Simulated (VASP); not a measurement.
A run of VASP 6.6.1:

Contents of INCAR:

```
SYSTEM = Ag
PREC = Accurate
ENCUT = 400
EDIFF = 1E-6
ISMEAR = 0
SIGMA = 0.1
LREAL = .FALSE.
LASPH = .TRUE.
NELM = 120
ALGO = Normal
ISIF = 2
LWAVE = .FALSE.
LCHARG = .FALSE.
LDIPOL = .TRUE.
IDIPOL = 3
DIPOL = 0.5 0.5 0.500
NBANDS = 66
GGA_COMPAT = .FALSE.
NELMDL = -8
```

KPOINTS

```
Automatic mesh
0
G
  16 16 1
  0 0 0
```

The input POSCAR:

```
Ag
1.0
    2.8892382846      0.0000000015      0.0000000000
    1.4446191411      2.5021537528      0.0000000000
    0.0000000000      0.0000000000     35.2314790000
Ag
10
Direct
    1.0000000000      1.0000000000      0.2121340000
    0.3333333333      0.3333333333      0.2757090000
    0.6666666667      0.6666666667      0.3396310000
    0.0000000000      1.0000000000      0.4037130000
    0.3333333333      0.3333333333      0.4679620000
    0.6666666667      0.6666666667      0.5320380000
    1.0000000000      0.0000000000      0.5962870000
    0.3333333333      0.3333333333      0.6603690000
    0.6666666667      0.6666666667      0.7242910000
    0.0000000000      0.0000000000      0.7878660000
```

Potentials or basis: VASP PAW LDA potentials, release 64 (Ag).

Command:

```sh
$ cat potpaw_LDA.64/Ag/POTCAR > POTCAR
$ mpirun -np 1 vasp_std > vasp.out
```

Hardware: 1 thread of Oxide Virtual Turin-like Processor (shared host).

Q: How long does it take, and how much memory?

A: Wall time 16 min on 1 thread of Oxide Virtual Turin-like Processor, on a shared host, peak memory 0.34 GiB. Counts: scf iterations 29, k points 30.
